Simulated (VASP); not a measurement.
# CuB17N17 (a cell with a defect) in VASP: further runs

CuB17N17 (a cell with a defect) is run at these levels: LDA, PBE; tasks: single point.

Program: VASP 6.6.1. These are calculated values, not measurements. Logs are shortened: lines on timing, memory, paths and dates and some standing lists are left out, and cuts for length are marked.

### Step 1. The cell of the first run

The cell holds a defect, 35 atoms: a = 7.465 Å, b = 7.465 Å, c = 6.495 Å, α = 90.00°, β = 90.00°, γ = 120.00°.

### Step 2. Single point, LDA

INCAR

```
SYSTEM = CuB17N17
PREC = Accurate ; ENCUT = 520
EDIFF = 1E-6 ; ISMEAR = -1
SIGMA = 0.01 ; LREAL = Auto
LASPH = .True. ; NELM = 120
ALGO = Normal ; ISIF = 2
LWAVE = .False. ; LCHARG = .False.
GGA = CA ; NELECT = 148.0
NBANDS = 96 ; GGA_COMPAT = .False.
```

KPOINTS

```
Automatic mesh
0
Gamma
  1 1 1
  0.25 0.25 0.25
```

POSCAR

```
CuB17N17
1.0
    7.4650312844      0.0000000000      0.0000000000
   -3.7325156422      6.4649067324      0.0000000000
    0.0000000000      0.0000000000      6.4954828762
B N Cu
17 17 1
Direct
    0.1116699024      0.2222493599      0.2501948207
    0.2270790210      0.1261226542      0.7479257094
    0.1115768028      0.5552248968      0.2504406681
    0.2217978010      0.4560436052      0.7461803237
    0.1113728615      0.8887441413      0.2502508188
    0.2255052683      0.7909703483      0.7503112887
    0.4450208060      0.2223668044      0.2503024022
    0.5602176556      0.1237610305      0.7525711114
    0.4450343472      0.5553760970      0.2506142413
    0.4451163682      0.8887102573      0.2502123014
    0.5522907099      0.7788390536      0.7481712135
    0.7783164568      0.2221561283      0.2507355976
    0.8869103094      0.1129975530      0.7500104470
    0.7780416685      0.5553631841      0.2506364655
    0.8947822045      0.4558774760      0.7545020469
    0.7781717967      0.8885449772      0.2505263396
    0.8893962534      0.7797805721      0.7531553265
    0.1080618618      0.2293326624      0.7463777542
    0.2222239028      0.1112921754      0.2497380834
    0.1152366162      0.5683506574      0.7504542457
    0.2222512492      0.4446185427      0.2498148183
    0.1154737259      0.9035739403      0.7504231486
    0.2223801163      0.7780957337      0.2502158945
    0.5556868881      0.1113544632      0.2505373009
    0.4364190599      0.5614817256      0.7425545107
    0.5556630812      0.4446757284      0.2505297689
    0.4487812025      0.9017970636      0.7499262305
    0.5557309515      0.7781093109      0.2501332053
    0.7822380102      0.2283230153      0.7534894537
    0.8890399465      0.1113449492      0.2505793951
    0.7874861107      0.5621937159      0.7587728543
    0.8890278472      0.4446152748      0.2512000477
    0.7769536721      0.8914115735      0.7506379572
    0.8890423397      0.7780705899      0.2506052955
    0.5069520512      0.3515717212      0.7507956473
```

Potentials or basis: VASP PAW LDA potentials, release 64 (B, N, Cu).

Command:

```sh
$ cat potpaw_LDA.64/B/POTCAR potpaw_LDA.64/N/POTCAR potpaw_LDA.64/Cu/POTCAR > POTCAR
$ mpirun -np 1 vasp_std > vasp.out
```

OUTCAR:

```text
SYSTEM = CuB17N17
   PREC = Accurate
   ENCUT = 520
   EDIFF = 1E-6
   ISMEAR = -1
   LREAL = Auto
   LASPH = .True.
   NELM = 120
   ISIF = 2
   GGA = CA
   NELECT = 148.0

 ion  position               nearest neighbor table
   1  0.112  0.222  0.250-  19 1.43  21 1.44  30 1.44
   2  0.227  0.126  0.748-  18 1.44  22 1.44  35 1.92
   3  0.112  0.555  0.250-  21 1.43  32 1.44  23 1.44
   4  0.222  0.456  0.746-  25 1.39  20 1.42  18 1.47
   5  0.111  0.889  0.250-  23 1.43  34 1.44  19 1.44
   6  0.226  0.791  0.750-  20 1.44  22 1.44  27 1.44
[... 26 lines left out ...]
  33  0.777  0.891  0.751-  13 1.43  17 1.45  11 1.45
  34  0.889  0.778  0.251-  16 1.43   5 1.44  14 1.44
  35  0.507  0.352  0.751-  25 1.89  31 1.89   2 1.92   8 1.93

  LATTYP: Found a hexagonal cell.
 ALAT       =     7.4650312844
 C/A-ratio  =     0.8701213202

  Lattice vectors:

 A1 = (   7.4650312844,   0.0000000000,   0.0000000000)
 A2 = (  -3.7325156422,   6.4649067324,   0.0000000000)
 A3 = (   0.0000000000,   0.0000000000,   6.4954828762)

Analysis of symmetry for initial positions (statically):
=====================================================================
 Subroutine PRICEL returns:
 Original cell was already a primitive cell.

 Routine SETGRP: Setting up the symmetry group for a
 hexagonal supercell.

 Subroutine GETGRP returns: Found  1 space group operations
 (whereof  1 operations were pure point group operations)
 out of a pool of 24 trial point group operations.

The static configuration has the point symmetry C_1 .

Analysis of symmetry for dynamics (positions and initial velocities):
=====================================================================
 Subroutine PRICEL returns:
 Original cell was already a primitive cell.

 Routine SETGRP: Setting up the symmetry group for a
 hexagonal supercell.

 Subroutine GETGRP returns: Found  1 space group operations
 (whereof  1 operations were pure point group operations)
 out of a pool of 24 trial point group operations.

The dynamic configuration has the point symmetry C_1 .

 Subroutine INISYM returns: Found  1 space group operations
 (whereof  1 operations are pure point group operations),
 and found     1 'primitive' translations

----------------------------------------------------------------------------------------

                                     Primitive cell

  volume of cell :     313.4768

  direct lattice vectors                    reciprocal lattice vectors
     7.465031284  0.000000000  0.000000000     0.133957911  0.077340636  0.000000000
    -3.732515642  6.464906732  0.000000000     0.000000000  0.154681273  0.000000000
     0.000000000  0.000000000  6.495482876     0.000000000  0.000000000  0.153953142

  length of vectors
     7.465031284  7.465031284  6.495482876     0.154681273  0.154681273  0.153953142

  position of ions in fractional coordinates (direct lattice)
     0.111669902  0.222249360  0.250194821
     0.227079021  0.126122654  0.747925709
     0.111576803  0.555224897  0.250440668
     0.221797801  0.456043605  0.746180324
     0.111372862  0.888744141  0.250250819
     0.225505268  0.790970348  0.750311289
[... 27 lines left out ...]
     0.889042340  0.778070590  0.250605296
     0.506952051  0.351571721  0.750795647

  ion indices of the primitive-cell ions
   primitive index   ion index
                 1           1
                 2           2
                 3           3
                 4           4
                 5           5
                 6           6
[... 27 lines left out ...]
                34          34
                35          35

----------------------------------------------------------------------------------------

 KPOINTS: Automatic mesh

Automatic generation of k-mesh.
 Grid dimensions read from file:
 generate k-points for:    1    1    1

 Generating k-lattice:

  Cartesian coordinates                     Fractional coordinates (reciprocal lattice)
     0.133957911  0.077340636  0.000000000     1.000000000 -0.000000000  0.000000000
     0.000000000  0.154681273  0.000000000     0.000000000  1.000000000  0.000000000
     0.000000000  0.000000000  0.153953142     0.000000000  0.000000000  1.000000000

  Length of vectors
     0.154681273  0.154681273  0.153953142

  Shift w.r.t. Gamma in fractional coordinates (k-lattice)
     0.250000000  0.250000000  0.250000000

 Subroutine IBZKPT returns following result:
 ===========================================

 Found      6 irreducible k-points:

 Following reciprocal coordinates:
            Coordinates               Weight
  0.250000  0.250000  0.250000      2.000000
 -0.250000  0.500000  0.250000      2.000000
  0.500000  0.250000  0.250000      2.000000
 -0.250000 -0.250000  0.250000      2.000000
  0.250000  0.500000  0.250000      2.000000
  0.500000 -0.250000  0.250000      2.000000
   k-points           NKPTS =      6   k-points in BZ     NKDIM =      6   number of bands    NBANDS=     96
   number of dos      NEDOS =    301   number of ions     NIONS =     35
   total plane-waves  NPLWV = 150528
   dimension x,y,z NGX =    56 NGY =   56 NGZ =   48
   dimension x,y,z NGXF=   112 NGYF=  112 NGZF=   96
   ions per type =              17  17   1
   NGX,Y,Z   is equivalent  to a cutoff of  12.47, 12.47, 12.29 a.u.
   NGXF,Y,Z  is equivalent  to a cutoff of  24.94, 24.94, 24.57 a.u.
 SYSTEM =  CuB17N17
   PREC   = accura    normal or accurate (medium, high low for compatibility)
   ISTART =      0    job   : 0-new  1-cont  2-samecut
   ICHARG =      2    charge: 1-file 2-atom 10-const
   ISPIN  =      1    spin polarized calculation?
   LNONCOLLINEAR =      F non collinear calculations
   LSORBIT =      F    spin-orbit coupling
   LASPH  =      T    aspherical Exc in radial PAW
   ENCUT  =  520.0 eV  38.22 Ry    6.18 a.u.  13.88 13.88 12.08*2*pi/ulx,y,z
   NELM   =    120;   NELMIN=  2; NELMDL= -5     # of ELM steps
   EDIFF  = 0.1E-05   stopping-criterion for ELM
   LREAL  =      T    real-space projection
   EDIFFG = 0.1E-04   stopping-criterion for IOM
   NSW    =      0    number of steps for IOM
   IBRION =     -1    ionic relax: 0-MD 1-quasi-New 2-CG
   NFREE  =      0    steps in history (QN), initial steepest desc. (CG)
   ISIF   =      2    stress and relaxation
   ISYM   =      2    0-nonsym 1-usesym 2-fastsym
   POTIM  = 0.5000    time-step for ionic-motion
   TEBEG  =    0.0;   TEEND  =   0.0 temperature during run
   PSTRESS=    0.0 pullay stress
   NELECT =     148.0000    total number of electrons
   NUPDOWN=      -1.0000    fix difference up-down
   EMIN   =  10.00;   EMAX   =-10.00  energy-range for DOS
   EFERMI =   0.00;   METHOD = LEGACY
   ISMEAR =    -1;   SIGMA  =   0.01  broadening in eV -4-tet -1-fermi 0-gaus
   EFERMI_NEDOS =   21; number of points for ismear=-14 and -15
   IALGO  =     38    algorithm
   IMIX   =      4    mixing-type and parameters
     AMIX     =   0.40;   BMIX     =  1.00
     AMIX_MAG =   1.60;   BMIX_MAG =  1.00
  volume/ion in A,a.u.               =       8.96        60.44
  Fermi-wavevector in a.u.,A,eV,Ry     =   1.274756  2.408939 22.109495  1.625002
  Thomas-Fermi vector in A             =   2.407506
   LORBIT       =      0    0 simple, 1 ext, 2 COOP (PROOUT), +10 PAW based schemes
   GGA     = CA    functional components
   LHFCALC =     F    Hartree Fock is set to
   AEXX    =    0.0000 exact exchange contribution
   IVDW    =     0    specifies the selected vdW correction
   LEPSILON=     F    determine dielectric tensor
   LRPA    =     F    only Hartree local field effects (RPA)
 non-spin polarized calculation
  energy-cutoff  :      520.00
  volume of cell :      313.48
 maximum number of plane-waves:      8452
   NGX = 27   NGY = 27   NGZ = 25

 number of electron     148.0000003 magnetization

 Free energy of the ion-electron system (eV)
  ---------------------------------------------------
  ext. energy  EPLUGINS =         0.00000000
  ---------------------------------------------------
  free energy    TOTEN  =      -322.95896133 eV

  energy without entropy =     -322.95896133  energy(sigma->0) =     -322.95896133

 E-fermi :   3.9684     XC(G=0): -10.7555

 val. band max:        3.6827233127   @ k =   0.2500   0.5000   0.2500
 cond. band min:       6.1036155421   @ k =   0.2500   0.5000   0.2500
 fundamental gap:      2.4208922294
 Fermi energy:         3.9684214760

 k-point     1 :       0.2500    0.2500    0.2500
  band No.  band energies     occupation
      1     -15.2604      2.00000
      2     -14.7548      2.00000
      3     -14.7235      2.00000
      4     -14.1417      2.00000
      5     -13.7760      2.00000
      6     -13.3520      2.00000
[... 78 lines left out ...]
     85       8.8234      0.00000
     86       9.0110      0.00000

 k-point     2 :      -0.2500    0.5000    0.2500
  band No.  band energies     occupation
      1     -15.2612      2.00000
      2     -14.7560      2.00000
      3     -14.7220      2.00000
      4     -14.1411      2.00000
      5     -13.7778      2.00000
      6     -13.3496      2.00000
[... 78 lines left out ...]
     85       8.8447      0.00000
     86       9.0249      0.00000

 k-point     3 :       0.5000    0.2500    0.2500
  band No.  band energies     occupation
      1     -15.2615      2.00000
      2     -14.7524      2.00000
      3     -14.7258      2.00000
      4     -14.1787      2.00000
      5     -13.7055      2.00000
      6     -13.3444      2.00000
[... 78 lines left out ...]
     85       8.7822      0.00000
     86       9.0825      0.00000

 k-point     4 :      -0.2500   -0.2500    0.2500
  band No.  band energies     occupation
      1     -15.2603      2.00000
      2     -14.7548      2.00000
      3     -14.7237      2.00000
      4     -14.1416      2.00000
      5     -13.7760      2.00000
      6     -13.3519      2.00000
[... 78 lines left out ...]
     85       8.8374      0.00000
     86       9.0195      0.00000

 k-point     5 :       0.2500    0.5000    0.2500
  band No.  band energies     occupation
      1     -15.2613      2.00000
      2     -14.7559      2.00000
      3     -14.7218      2.00000
      4     -14.1413      2.00000
      5     -13.7777      2.00000
      6     -13.3498      2.00000
[... 78 lines left out ...]
     85       8.8335      0.00000
     86       9.0152      0.00000

 k-point     6 :       0.5000   -0.2500    0.2500
  band No.  band energies     occupation
      1     -15.2616      2.00000
      2     -14.7523      2.00000
      3     -14.7253      2.00000
      4     -14.1791      2.00000
      5     -13.7058      2.00000
      6     -13.3444      2.00000
[... 78 lines left out ...]
     85       8.7559      0.00000
     86       9.0856      0.00000
 [bands above 86 left out]

------------------------ aborting loop because EDIFF is reached ----------------------------------------

  FORCE on cell =-STRESS in cart. coord.  units (eV):
  Direction    XX          YY          ZZ          XY          YZ          ZX
  --------------------------------------------------------------------------------------
  -------------------------------------------------------------------------------------
  Total       25.2148293      3.2595503      7.0576954     -0.7503683      0.0111258     -0.0321541
  in kB      128.8728035     16.6595369     36.0718283     -3.8351270      0.0568637     -0.1643392
  external PRESSURE =      60.5347229 kB  Pullay stress =       0.0000000 kB

 VOLUME and BASIS-vectors are now :
 -----------------------------------------------------------------------------
  energy-cutoff  :      520.00
  volume of cell :      313.48
      direct lattice vectors                 reciprocal lattice vectors
     7.465031284  0.000000000  0.000000000     0.133957911  0.077340636  0.000000000
    -3.732515642  6.464906732  0.000000000     0.000000000  0.154681273  0.000000000
     0.000000000  0.000000000  6.495482876     0.000000000  0.000000000  0.153953142

 POSITION                                       TOTAL-FORCE (eV/Angst)
 -----------------------------------------------------------------------------------
      0.00407      1.43682      1.62514        -0.177449      0.089120      0.000857
      1.22440      0.81537      4.85814        -0.222939     -0.125271     -0.006993
     -1.23946      3.58948      1.62673        -0.209136      0.127758     -0.001318
     -0.04646      2.94828      4.84680         0.266548     -0.056956     -0.008501
     -2.48585      5.74565      1.62550        -0.176423      0.099223     -0.003454
     -1.26891      5.11355      4.87363         0.205378     -0.096308     -0.002167
[... 27 lines left out ...]
      3.73257      5.03015      1.62780         0.182702     -0.102703      0.018906
      2.47217      2.27288      4.87678         0.021147      0.338051     -0.005778
 -----------------------------------------------------------------------------------
    total drift:                                0.000367      0.000782      0.001724

  FREE ENERGIE OF THE ION-ELECTRON SYSTEM (eV)
  ---------------------------------------------------
  free  energy   TOTEN  =      -322.9589613306 eV

  energy  without entropy=     -322.9589613306  energy(sigma->0) =     -322.95896133
```

It took 5.9 min on 1 thread of Intel Xeon (Emerald Rapids), shared host; peak memory 0.36 GiB.

Results:

```
Free energy   : -322.9590 eV
Largest force : 0.356 eV/Å
```

Forces on the atoms (eV/Å):
```
B   -0.177  0.089  0.001
B   -0.223 -0.125 -0.007
B   -0.209  0.128 -0.001
B    0.267 -0.057 -0.009
B   -0.176  0.099 -0.003
B    0.205 -0.096 -0.002
B   -0.172  0.119 -0.007
B    0.046  0.072  0.007
B   -0.158  0.113  0.004
B   -0.179  0.124  0.003
B    0.095 -0.122 -0.031
B   -0.189  0.111 -0.003
B    0.229  0.000  0.007
B   -0.177  0.105 -0.030
B    0.198 -0.111 -0.002
B   -0.181  0.108 -0.008
B   -0.145 -0.122  0.005
N   -0.026 -0.170  0.025
N    0.182 -0.093  0.013
N   -0.327  0.140 -0.002
N    0.186 -0.112  0.008
N    0.126  0.033 -0.002
N    0.177 -0.119  0.003
N    0.189 -0.120  0.004
N   -0.048 -0.041  0.027
N    0.167 -0.123  0.009
N   -0.111  0.113  0.022
N    0.170 -0.109 -0.001
N   -0.099  0.048 -0.014
N    0.167 -0.101 -0.004
N   -0.076 -0.004 -0.017
N    0.184 -0.113 -0.003
N   -0.119  0.103 -0.003
N    0.183 -0.103  0.019
Cu   0.021  0.338 -0.006
```

Levels at points of the mesh, in eV from the Fermi level:
| k point | band 70 | band 71 | band 72 | band 73 | band 74 | band 75 | band 76 | band 77 | band 78 | band 79 |
| --- | --- | --- | --- | --- | --- | --- | --- | --- | --- | --- |
| (0.25, 0.25, 0.25) | -1.95 | -1.49 | -1.31 | -1.03 | -0.30 | 2.14 | 2.65 | 2.76 | 2.90 | 3.68 |

Caveat: the cell carries a net charge on a neutralising background, which shifts energy and pressure; the cell is charged against a uniform background, so pressure and absolute levels hang on convention.

### Step 3. Single point, PBE

INCAR

```
SYSTEM = CuB17N17
PREC = Accurate
ENCUT = 520
EDIFF = 1E-6
ISMEAR = 0
SIGMA = 0.01
LREAL = Auto
LASPH = .True.
NELM = 120
ALGO = Normal
ISIF = 2
LWAVE = .False.
LCHARG = .False.
GGA = PE
NELECT = 148.0
NBANDS = 96
GGA_COMPAT = .False.
```

KPOINTS is that of step 2.

Edit POSCAR of step 2 so:

```diff
@@ -2,5 +2,5 @@
 1.0
-    7.4650312844      0.0000000000      0.0000000000
-   -3.7325156422      6.4649067324      0.0000000000
-    0.0000000000      0.0000000000      6.4954828762
+    7.4650312800      0.0000000000      0.0000000000
+   -3.7325156400      6.4649067300      0.0000000000
+    0.0000000000      0.0000000000      6.4954828800
 B N Cu
```

Potentials or basis: VASP PAW PBE potentials, release 64 (B, N, Cu).

Command:

```sh
$ cat potpaw_PBE.64/B/POTCAR potpaw_PBE.64/N/POTCAR potpaw_PBE.64/Cu/POTCAR > POTCAR
$ mpirun -np 1 vasp_std > vasp.out
```

Wall time 6.2 min (1 thread of Intel Xeon 8481C, shared host); peak memory 0.44 GiB.

It converged, with:

| Quantity | Value |
| --- | --- |
| Free energy | -292.5262 eV |
| Largest force | 0.357 eV/Å |

Forces on the atoms (eV/Å):
```
B   -0.181  0.092  0.000
B   -0.124 -0.159 -0.008
B   -0.212  0.132 -0.001
B    0.266 -0.042 -0.006
B   -0.173  0.095 -0.003
B    0.205 -0.078 -0.002
B   -0.173  0.106 -0.006
B   -0.058  0.042  0.009
B   -0.172  0.120  0.003
B   -0.186  0.120  0.003
B    0.071 -0.132 -0.026
B   -0.189  0.114 -0.002
B    0.232 -0.013  0.007
B   -0.167  0.112 -0.028
B    0.207 -0.097 -0.004
B   -0.183  0.109 -0.008
B   -0.119 -0.133  0.000
N   -0.052 -0.148  0.018
N    0.185 -0.090  0.009
N   -0.332  0.130 -0.002
N    0.190 -0.113  0.000
N    0.130  0.039 -0.003
N    0.179 -0.119  0.002
N    0.190 -0.119  0.006
N   -0.068  0.110  0.003
N    0.169 -0.120  0.010
N   -0.114  0.117  0.020
N    0.175 -0.112 -0.004
N   -0.075  0.076 -0.010
N    0.169 -0.103 -0.004
N   -0.059  0.149  0.008
N    0.185 -0.114  0.004
N   -0.122  0.087 -0.002
N    0.182 -0.105  0.022
Cu   0.025  0.047 -0.005
```

Levels at points of the mesh, in eV from the Fermi level:
```csv
k point,band 72,band 73,band 74,band 75,band 76,band 77
"(0.25, 0.25, 0.25)",-1.07,-0.79,-0.07,2.47,3.01,3.13
```

Caveat: the cell carries a net charge on a neutralising background, which shifts energy and pressure; the cell is charged against a uniform background, so pressure and absolute levels hang on convention.
